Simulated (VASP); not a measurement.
# InSbSe (an interface model) in VASP: single point with PBEsol+D4

Aim: the single point of InSbSe (an interface model) with PBEsol+D4.

Program: VASP 6.6.1. These are calculated values, not measurements. Logs are shortened: lines on timing, memory, paths and dates and some standing lists are left out, and cuts for length are marked.

## Step 1: The cell of the first run

The cell holds layers of an interface, 6 atoms: a = 3.990 Å, b = 3.990 Å, c = 25.210 Å, α = 90.00°, β = 90.00°, γ = 120.00°.

## Step 2: Single point, PBEsol+D4

INCAR reads:

```
  ALGO = Normal
  DIPOL = 0.5 0.5 0.492
  EDIFF = 1E-6
  ENCUT = 400
  GGA = PS
  GGA_COMPAT = False
  IDIPOL = 3
  ISIF = 2
  ISMEAR = 0
  IVDW = 13
  LASPH = True
  LCHARG = False
  LDIPOL = True
  LREAL = False
  LWAVE = False
  NBANDS = 33
  NELM = 120
  NELMDL = -8
  PREC = Accurate
  SIGMA = 0.04
```

KPOINTS reads:

```
k-points
0
Gamma
  12 12 1
```

POSCAR reads:

```
InSbSe
1.0
    3.9900056267      0.0000000000      0.0000000000
   -1.9950028134      3.4554462340      0.0000000000
    0.0000000000      0.0000000000     25.2100000000
Se In Sb
2 2 2
Direct
    0.6666666667      0.3333333333      0.3035850292
    0.6666666667      0.3333333333      0.5152606388
    0.3333333333      0.6666666667      0.3543255087
    0.3333333333      0.6666666667      0.4639942652
    0.0000000000      0.0000000000      0.6260029776
    0.6666666667      0.3333333333      0.6916114296
```

Potentials or basis: VASP PAW PBE potentials, release 64 (Se, In_d, Sb).

Command:

```sh
> cat potpaw_PBE.64/Se/POTCAR potpaw_PBE.64/In_d/POTCAR potpaw_PBE.64/Sb/POTCAR > POTCAR
> mpirun -np 1 vasp_std > vasp.out
```

OUTCAR:

```text
EDIFF = 1E-6
   ENCUT = 400
   GGA = PS
   ISIF = 2
   ISMEAR = 0
   IVDW = 13
   LASPH = True
   LREAL = False
   NELM = 120
   NELMDL = -8
   PREC = Accurate

 ion  position               nearest neighbor table
   1  0.667  0.333  0.304-   3 2.63   3 2.63   3 2.63
   2  0.667  0.333  0.515-   4 2.64   4 2.64   4 2.64
   3  0.333  0.667  0.354-   1 2.63   1 2.63   1 2.63   4 2.76
   4  0.333  0.667  0.464-   2 2.64   2 2.64   2 2.64   3 2.76
   5  0.000  0.000  0.626-   6 2.84   6 2.84   6 2.84
   6  0.667  0.333  0.692-   5 2.84   5 2.84   5 2.84

  LATTYP: Found a hexagonal cell.
 ALAT       =     3.9900056267
 C/A-ratio  =     6.3182868293

  Lattice vectors:

 A1 = (   3.9900056267,   0.0000000000,   0.0000000000)
 A2 = (  -1.9950028134,   3.4554462340,   0.0000000000)
 A3 = (   0.0000000000,   0.0000000000,  25.2100000000)

Analysis of symmetry for initial positions (statically):
=====================================================================
 Subroutine PRICEL returns:
 Original cell was already a primitive cell.

 Routine SETGRP: Setting up the symmetry group for a
 hexagonal supercell.

 Subroutine GETGRP returns: Found  6 space group operations
 (whereof  6 operations were pure point group operations)
 out of a pool of 24 trial point group operations.

The static configuration has the point symmetry C_3v.

Analysis of symmetry for dynamics (positions and initial velocities):
=====================================================================
 Subroutine PRICEL returns:
 Original cell was already a primitive cell.

 Routine SETGRP: Setting up the symmetry group for a
 hexagonal supercell.

 Subroutine GETGRP returns: Found  6 space group operations
 (whereof  6 operations were pure point group operations)
 out of a pool of 24 trial point group operations.

The dynamic configuration has the point symmetry C_3v.

 Subroutine INISYM returns: Found  6 space group operations
 (whereof  6 operations are pure point group operations),
 and found     1 'primitive' translations

----------------------------------------------------------------------------------------

                                     Primitive cell

  volume of cell :     347.5766

  direct lattice vectors                    reciprocal lattice vectors
     3.990005627  0.000000000  0.000000000     0.250626213  0.144699112  0.000000000
    -1.995002813  3.455446234  0.000000000     0.000000000  0.289398223  0.000000000
     0.000000000  0.000000000 25.210000000     0.000000000  0.000000000  0.039666799

  length of vectors
[... 97 lines left out ...]
   EMIN   =  10.00;   EMAX   =-10.00  energy-range for DOS
   EFERMI =   0.00;   METHOD = LEGACY
   ISMEAR =     0;   SIGMA  =   0.04  broadening in eV -4-tet -1-fermi 0-gaus
   EFERMI_NEDOS =   21; number of points for ismear=-14 and -15
   IALGO  =     38    algorithm
   IMIX   =      4    mixing-type and parameters
     AMIX     =   0.40;   BMIX     =  1.00
     AMIX_MAG =   1.60;   BMIX_MAG =  1.00
  volume/ion in A,a.u.               =      57.93       390.93
  Fermi-wavevector in a.u.,A,eV,Ry     =   0.846198  1.599081  9.742455  0.716050
  Thomas-Fermi vector in A             =   1.961507
   LORBIT       =      0    0 simple, 1 ext, 2 COOP (PROOUT), +10 PAW based schemes
   GGA     = PS    functional components
   LHFCALC =     F    Hartree Fock is set to
   AEXX    =    0.0000 exact exchange contribution
   IVDW    =    13    specifies the selected vdW correction
   LEPSILON=     F    determine dielectric tensor
   LRPA    =     F    only Hartree local field effects (RPA)
 non-spin polarized calculation
 Gauss-broadening in eV      SIGMA  =   0.04
  energy-cutoff  :      400.00
  volume of cell :      347.58
 maximum number of plane-waves:      6395
 NGX is ok and might be reduce to    28
   NGX = 13   NGY = 13   NGZ = 83

 dipolmoment           0.000000      0.000000      0.000032 electrons x Angstroem

 number of electron      48.0000013 magnetization

 dipolmoment           0.000000      0.000000     -0.011314 electrons x Angstroem

 Free energy of the ion-electron system (eV)
  ---------------------------------------------------
  ext. energy  EPLUGINS =         0.00000000
  ---------------------------------------------------
  free energy    TOTEN  =       -24.35596586 eV

  energy without entropy =      -24.35596586  energy(sigma->0) =      -24.35596586

 E-fermi :   0.5540     XC(G=0):  -5.1490

 val. band max:        0.3254682492   @ k =   0.0000   0.0000   0.0000
 cond. band min:       1.0362055414   @ k =   0.0000   0.0000   0.0000
 fundamental gap:      0.7107372921
 Fermi energy:         0.5540459907

 k-point     1 :       0.0000    0.0000    0.0000
  band No.  band energies     occupation
      1     -14.8889      2.00000
      2     -14.6844      2.00000
      3     -14.6844      2.00000
      4     -14.5951      2.00000
      5     -14.5951      2.00000
      6     -14.5766      2.00000
[... 673 lines left out ...]
     32       5.5611      0.00000
     33       6.3905      0.00000

------------------------ aborting loop because EDIFF is reached ----------------------------------------

 vacuum level on the upper side and lower side of the slab       (xc-potential included)        -0.163        -0.061

  DFT-D4 for vdW energy calculation

  Edisp (eV):   -1.07275

  FORCE on cell =-STRESS in cart. coord.  units (eV):
  Direction    XX          YY          ZZ          XY          YZ          ZX
  --------------------------------------------------------------------------------------
  -------------------------------------------------------------------------------------
  Total       0.35907     0.35907     0.20996    -0.00000     0.00000     0.00000
  in kB       1.65514     1.65514     0.96781    -0.00000     0.00000     0.00000
  external pressure =        1.43 kB  Pullay stress =        0.00 kB

 VOLUME and BASIS-vectors are now :
 -----------------------------------------------------------------------------
  energy-cutoff  :      400.00
  volume of cell :      347.58
      direct lattice vectors                 reciprocal lattice vectors
     3.990005627  0.000000000  0.000000000     0.250626213  0.144699112  0.000000000
    -1.995002813  3.455446234  0.000000000     0.000000000  0.289398223  0.000000000
     0.000000000  0.000000000 25.210000000     0.000000000  0.000000000  0.039666799

 POSITION                                       TOTAL-FORCE (eV/Angst)
 -----------------------------------------------------------------------------------
      1.99500      1.15182      7.65338         0.000000      0.000000     -0.018821
      1.99500      1.15182     12.98972         0.000000     -0.000000      0.023205
     -0.00000      2.30363      8.93255        -0.000000     -0.000000      0.014398
     -0.00000      2.30363     11.69730        -0.000000      0.000000     -0.020975
      0.00000      0.00000     15.78154         0.000000     -0.000000     -0.119203
      1.99500      1.15182     17.43552         0.000000     -0.000000      0.121397
 -----------------------------------------------------------------------------------
    total drift:                                0.000001     -0.000001      0.000095

  FREE ENERGIE OF THE ION-ELECTRON SYSTEM (eV)
  ---------------------------------------------------
  free  energy   TOTEN  =       -25.4287187788 eV

  energy  without entropy=      -25.4287187788  energy(sigma->0) =      -25.42871878

 vacuum level on the upper side and lower side of the slab         4.927         5.020
```

OSZICAR:

```text
N       E                     dE             d eps       ncg     rms          rms(c)
DAV:   1     0.345379573436E+03    0.34538E+03   -0.16859E+04  1358   0.101E+03
DAV:   2     0.142400515865E+02   -0.33114E+03   -0.31928E+03  1464   0.271E+02
DAV:   3    -0.232809417692E+02   -0.37521E+02   -0.36791E+02  1659   0.117E+02
[... 18 lines left out ...]
DAV:  22    -0.243559458650E+02   -0.14401E-04   -0.32976E-07  1065   0.491E-03    0.128E-03
DAV:  23    -0.243559558814E+02   -0.10016E-04   -0.17144E-07   979   0.246E-03    0.628E-04
DAV:  24    -0.243559630557E+02   -0.71743E-05   -0.25525E-07   963   0.261E-03    0.431E-04
DAV:  25    -0.243559649100E+02   -0.18543E-05   -0.51461E-08   908   0.207E-03    0.180E-04
DAV:  26    -0.243559658594E+02   -0.94937E-06   -0.44866E-08   856   0.752E-04
   1 F= -.25428719E+02 E0= -.25428719E+02  d E =-.206212E-17
```

Run time: 7.7 min. Hardware: 1 thread of Intel Xeon 8259CL, shared host; peak memory 0.44 GiB.

What came out:

| Item | Value |
| --- | --- |
| Free energy | -25.4287 eV |
| Largest force | 0.121 eV/Å |
| Band gap on the k mesh | 0.71 eV |
| Dispersion energy per atom | -0.179 eV |

Forces in eV/Å, atoms in the order of the input:
```
Se   0.000  0.000 -0.019
Se   0.000  0.000  0.023
In   0.000  0.000  0.014
In   0.000  0.000 -0.021
Sb   0.000  0.000 -0.119
Sb   0.000  0.000  0.121
```

Caveat: the PAW data sets were made with another functional, which shifts forces and pressure a little; spin-orbit coupling is left out, which moves the levels of the heavy elements.
